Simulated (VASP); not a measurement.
# Mg (P6_3/mmc) in VASP: relaxation of volume and atoms at fixed shape with PBEsol

Aim: the relaxation of volume and atoms at fixed shape of Mg with PBEsol.

Everything below comes from runs of VASP 6.6.1. Logs are shortened: lines on timing, memory, paths and dates and some standing lists are left out, and cuts for length are marked.

### Step 1. The cell of the first run

The structure is hexagonal, space group P6_3/mmc (No. 194). The conventional cell has a = 3.209 Å, b = 3.209 Å, c = 5.210 Å, α = 90.00°, β = 90.00°, γ = 120.00°. Within 4.2 Å of Mg (site symmetry -6m2) lie 12 Mg at 3.20 to 3.21 Å.

### Step 2. Relaxation of volume and atoms at fixed shape, PBEsol

File INCAR:

```
SYSTEM = Mg
  PREC = Accurate
  ENCUT = 600
  EDIFF = 1E-7
  ISMEAR = 1
  SIGMA = 0.1
  LREAL = .False.
  LASPH = .True.
  NELM = 120
  ALGO = Normal
  ISIF = 8
  LWAVE = .False.
  LCHARG = .False.
  GGA = PS
  IBRION = 2
  NSW = 50
  EDIFFG = -0.03
  GGA_COMPAT = .False.
  NELMIN = 4
```

File KPOINTS:

```
regular mesh
0
Gamma
  7 7 4
  0 0 0
```

File POSCAR:

```
Mg
1.0
    3.2093000000      0.0000000000      0.0000000000
   -1.6046500000      2.7793350000      0.0000000000
    0.0000000000      0.0000000000      5.2103000000
Mg
2
Direct
    0.3333333333      0.6666666667      0.2500000000
    0.6666666667      0.3333333333      0.7500000000
```

Potentials or basis: VASP PAW PBE potentials, release 64 (Mg).

Started as:

```sh
> cat potpaw_PBE.64/Mg/POTCAR > POTCAR
> mpirun -np 1 vasp_std > vasp.out
```

OUTCAR:

```text
SYSTEM = Mg
   PREC = Accurate
   ENCUT = 600
   EDIFF = 1E-7
   ISMEAR = 1
   LREAL = .False.
   LASPH = .True.
   NELM = 120
   ISIF = 8
   GGA = PS
   IBRION = 2
   NSW = 50
   EDIFFG = -0.03
   NELMIN = 4

 ion  position               nearest neighbor table
   1  0.333  0.667  0.250-   2 3.20   2 3.20   2 3.20   2 3.20   2 3.20   2 3.20
   2  0.667  0.333  0.750-   1 3.20   1 3.20   1 3.20   1 3.20   1 3.20   1 3.20

  LATTYP: Found a hexagonal cell.
 ALAT       =     3.2093000000
 C/A-ratio  =     1.6235004518

  Lattice vectors:

 A1 = (   3.2093000000,   0.0000000000,   0.0000000000)
 A2 = (  -1.6046500000,   2.7793350000,   0.0000000000)
 A3 = (   0.0000000000,   0.0000000000,   5.2103000000)

Analysis of symmetry for initial positions (statically):
=====================================================================
 Subroutine PRICEL returns:
 Original cell was already a primitive cell.

 Routine SETGRP: Setting up the symmetry group for a
 hexagonal supercell.

 Subroutine GETGRP returns: Found 24 space group operations
 (whereof 12 operations were pure point group operations)
 out of a pool of 24 trial point group operations.

The static configuration has the point symmetry D_3d.
 The point group associated with its full space group is D_6h.

Analysis of symmetry for dynamics (positions and initial velocities):
=====================================================================
 Subroutine PRICEL returns:
 Original cell was already a primitive cell.

 Routine SETGRP: Setting up the symmetry group for a
 hexagonal supercell.

 Subroutine GETGRP returns: Found 24 space group operations
 (whereof 12 operations were pure point group operations)
 out of a pool of 24 trial point group operations.

The dynamic configuration has the point symmetry D_3d.
 The point group associated with its full space group is D_6h.

 Subroutine INISYM returns: Found 24 space group operations
 (whereof 12 operations are pure point group operations),
 and found     1 'primitive' translations

----------------------------------------------------------------------------------------

                                     Primitive cell

  volume of cell :      46.4744

  direct lattice vectors                    reciprocal lattice vectors
     3.209300000  0.000000000  0.000000000     0.311594429  0.179899149  0.000000000
    -1.604650000  2.779335000  0.000000000     0.000000000  0.359798297  0.000000000
     0.000000000  0.000000000  5.210300000     0.000000000  0.000000000  0.191927528

  length of vectors
     3.209300000  3.209299716  5.210300000     0.359798265  0.359798297  0.191927528

  position of ions in fractional coordinates (direct lattice)
     0.333333333  0.666666667  0.250000000
     0.666666667  0.333333333  0.750000000

  ion indices of the primitive-cell ions
   primitive index   ion index
                 1           1
                 2           2

----------------------------------------------------------------------------------------

 KPOINTS: regular mesh

Automatic generation of k-mesh.
 Grid dimensions read from file:
 generate k-points for:    7    7    4

 Generating k-lattice:

  Cartesian coordinates                     Fractional coordinates (reciprocal lattice)
     0.044513490  0.025699878  0.000000000     0.142857143 -0.000000000  0.000000000
     0.000000000  0.051399757  0.000000000     0.000000000  0.142857143  0.000000000
     0.000000000  0.000000000  0.047981882     0.000000000  0.000000000  0.250000000

  Length of vectors
     0.051399752  0.051399757  0.047981882

  Shift w.r.t. Gamma in fractional coordinates (k-lattice)
     0.000000000  0.000000000  0.000000000

 Subroutine IBZKPT returns following result:
 ===========================================

 Found     24 irreducible k-points:

 Following reciprocal coordinates:
            Coordinates               Weight
  0.000000  0.000000  0.000000      1.000000
  0.142857 -0.000000  0.000000      6.000000
  0.285714 -0.000000  0.000000      6.000000
  0.428571 -0.000000  0.000000      6.000000
  0.142857  0.142857  0.000000      6.000000
  0.285714  0.142857  0.000000     12.000000
[... 16 lines left out ...]
  0.428571  0.142857  0.500000      6.000000
  0.285714  0.285714  0.500000      6.000000
   k-points           NKPTS =     24   k-points in BZ     NKDIM =     24   number of bands    NBANDS=      6
   number of dos      NEDOS =    301   number of ions     NIONS =      2
   total plane-waves  NPLWV =  32928
   dimension x,y,z NGX =    28 NGY =   28 NGZ =   42
   dimension x,y,z NGXF=    56 NGYF=   56 NGZF=   84
   ions per type =               2
   NGX,Y,Z   is equivalent  to a cutoff of  14.50, 14.50, 13.40 a.u.
   NGXF,Y,Z  is equivalent  to a cutoff of  29.01, 29.01, 26.80 a.u.
 SYSTEM =  Mg
   PREC   = accura    normal or accurate (medium, high low for compatibility)
   ISTART =      0    job   : 0-new  1-cont  2-samecut
   ICHARG =      2    charge: 1-file 2-atom 10-const
   ISPIN  =      1    spin polarized calculation?
   LNONCOLLINEAR =      F non collinear calculations
   LSORBIT =      F    spin-orbit coupling
   LASPH  =      T    aspherical Exc in radial PAW
   ENCUT  =  600.0 eV  44.10 Ry    6.64 a.u.   6.41  6.41 10.41*2*pi/ulx,y,z
   NELM   =    120;   NELMIN=  4; NELMDL= -5     # of ELM steps
   EDIFF  = 0.1E-06   stopping-criterion for ELM
   LREAL  =      F    real-space projection
   EDIFFG = -.3E-01   stopping-criterion for IOM
   NSW    =     50    number of steps for IOM
   IBRION =      2    ionic relax: 0-MD 1-quasi-New 2-CG
   NFREE  =      1    steps in history (QN), initial steepest desc. (CG)
   ISIF   =      8    stress and relaxation
   ISYM   =      2    0-nonsym 1-usesym 2-fastsym
   POTIM  = 0.5000    time-step for ionic-motion
   TEBEG  =    0.0;   TEEND  =   0.0 temperature during run
   PSTRESS=    0.0 pullay stress
   NELECT =       4.0000    total number of electrons
   NUPDOWN=      -1.0000    fix difference up-down
   EMIN   =  10.00;   EMAX   =-10.00  energy-range for DOS
   EFERMI =   0.00;   METHOD = LEGACY
   ISMEAR =     1;   SIGMA  =   0.10  broadening in eV -4-tet -1-fermi 0-gaus
   EFERMI_NEDOS =   21; number of points for ismear=-14 and -15
   IALGO  =     38    algorithm
   IMIX   =      4    mixing-type and parameters
     AMIX     =   0.40;   BMIX     =  1.00
     AMIX_MAG =   1.60;   BMIX_MAG =  1.00
  volume/ion in A,a.u.               =      23.24       156.81
  Fermi-wavevector in a.u.,A,eV,Ry     =   0.722809  1.365911  7.108401  0.522453
  Thomas-Fermi vector in A             =   1.812866
   LORBIT       =      0    0 simple, 1 ext, 2 COOP (PROOUT), +10 PAW based schemes
   GGA     = PS    functional components
   LHFCALC =     F    Hartree Fock is set to
   AEXX    =    0.0000 exact exchange contribution
   IVDW    =     0    specifies the selected vdW correction
   LEPSILON=     F    determine dielectric tensor
   LRPA    =     F    only Hartree local field effects (RPA)
 conjugate gradient relaxation of ions
 non-spin polarized calculation
 Methfessel and Paxton  Order N= 1 SIGMA  =   0.10
  energy-cutoff  :      600.00
  volume of cell :       46.47
 maximum number of plane-waves:      1565
 NGX is ok and might be reduce to    28

--------------------------------------- Ionic step        1  -------------------------------------------

 number of electron       4.0000000 magnetization

 Free energy of the ion-electron system (eV)
  ---------------------------------------------------
  ext. energy  EPLUGINS =         0.00000000
  ---------------------------------------------------
  free energy    TOTEN  =        -3.46292362 eV

  energy without entropy =       -3.46236193  energy(sigma->0) =       -3.46273639

------------------------ aborting loop because EDIFF is reached ----------------------------------------

  FORCE on cell =-STRESS in cart. coord.  units (eV):
  Direction    XX          YY          ZZ          XY          YZ          ZX
  --------------------------------------------------------------------------------------
  -------------------------------------------------------------------------------------
  Total       -0.5839809     -0.5839807      0.3099649      0.0000000     -0.0000000      0.0000000
  in kB      -20.1323866    -20.1323819     10.6858534      0.0000000     -0.0000000      0.0000000
  external PRESSURE =      -9.8596384 kB  Pullay stress =       0.0000000 kB

 VOLUME and BASIS-vectors are now :
 -----------------------------------------------------------------------------
  energy-cutoff  :      600.00
  volume of cell :       46.47
      direct lattice vectors                 reciprocal lattice vectors
     3.209300000  0.000000000  0.000000000     0.311594429  0.179899149  0.000000000
    -1.604650000  2.779335000  0.000000000     0.000000000  0.359798297  0.000000000
     0.000000000  0.000000000  5.210300000     0.000000000  0.000000000  0.191927528
[... 37 lines left out ...]
 POSITION                                       TOTAL-FORCE (eV/Angst)
 -----------------------------------------------------------------------------------
     -0.00000      1.84011      1.29359        -0.000000     -0.000000      0.000000
      1.59358      0.92005      3.88077         0.000000      0.000000      0.000000
 -----------------------------------------------------------------------------------
    total drift:                                0.000000     -0.000000      0.000000

  FREE ENERGIE OF THE ION-ELECTRON SYSTEM (eV)
  ---------------------------------------------------
  free  energy   TOTEN  =        -3.4666381980 eV

  energy  without entropy=       -3.4659137844  energy(sigma->0) =       -3.46639673

--------------------------------------- Ionic step        3  -------------------------------------------

 number of electron       4.0000000 magnetization

 Free energy of the ion-electron system (eV)
  ---------------------------------------------------
  ext. energy  EPLUGINS =         0.00000000
  ---------------------------------------------------
  free energy    TOTEN  =        -3.46686908 eV

  energy without entropy =       -3.46610183  energy(sigma->0) =       -3.46661333

 E-fermi :   2.6464     XC(G=0):  -8.5809

 val. band max:        2.5755169569   @ k =   0.1429   0.1429   0.0000
 cond. band min:       2.6586937495   @ k =   0.4286  -0.0000   0.2500
 fundamental gap:      0.0831767926
 Fermi energy:         2.6463905728

 k-point     1 :       0.0000    0.0000    0.0000
  band No.  band energies     occupation
      1      -4.3243      2.00000
      2       0.9615      2.00000
      3       1.4300      2.00000
      4      13.6827      0.00000
      5      13.6827      0.00000
      6      13.8288      0.00000

 k-point     2 :       0.1429   -0.0000    0.0000
  band No.  band energies     occupation
      1      -3.9192      2.00000
      2       1.3316      2.00000
      3       1.8211      2.00000
      4       9.5750      0.00000
      5      11.7275      0.00000
      6      12.4254      0.00000
[... 218 lines left out ...]
 POSITION                                       TOTAL-FORCE (eV/Angst)
 -----------------------------------------------------------------------------------
     -0.00000      1.83619      1.29084         0.000000      0.000000      0.000000
      1.59019      0.91810      3.87251        -0.000000     -0.000000      0.000000
 -----------------------------------------------------------------------------------
    total drift:                                0.000000     -0.000000      0.000000

  FREE ENERGIE OF THE ION-ELECTRON SYSTEM (eV)
  ---------------------------------------------------
  free  energy   TOTEN  =        -3.4668690791 eV

  energy  without entropy=       -3.4661018315  energy(sigma->0) =       -3.46661333

 reached required accuracy - stopping structural energy minimisation
```

It took 17 s on 1 thread of Intel Xeon (Emerald Rapids), shared host; peak memory 0.18 GiB.

What came out:

| Property | Result |
| --- | --- |
| Free energy | -3.4669 eV |
| Relaxed volume | 22.61 Å³/atom |
| Relaxed cell | a = 3.180 Å, b = 3.180 Å, c = 5.163 Å, α = 90.00°, β = 90.00°, γ = 120.00° |
| Space group after relaxing (to 0.1 Å) | P6_3/mmc (No. 194) |
| Energy gained by relaxing | 2.0 meV/atom |
| Ionic steps | 3 |
| Pressure after relaxing | 0.0 GPa |
| Band gap on the k mesh | zero (bands 2 and 3 overlap by 2.02 eV) |

Step by step:
```
step  energy change (eV)  largest force (eV/Å)  pressure (GPa)  volume (Å³)
   1              0.0000                0.0000           -0.99        46.47
   2             -0.0037                0.0000           -0.25        45.52
   3             -0.0039                0.0000           -0.01        45.23
```

Final structure:
```xyz
2
Lattice="3.1804 0.0000 0.0000 -1.5902 2.7543 0.0000 0.0000 0.0000 5.1633" Properties=species:S:1:pos:R:3 pbc="T T T"
Mg    0.0000    1.8362    1.2908
Mg    1.5902    0.9181    3.8725
```

Caveat: the PAW data sets were made with another functional, which shifts forces and pressure a little.

The gap in the log of VASP goes by the Fermi energy; the results here count the filled bands.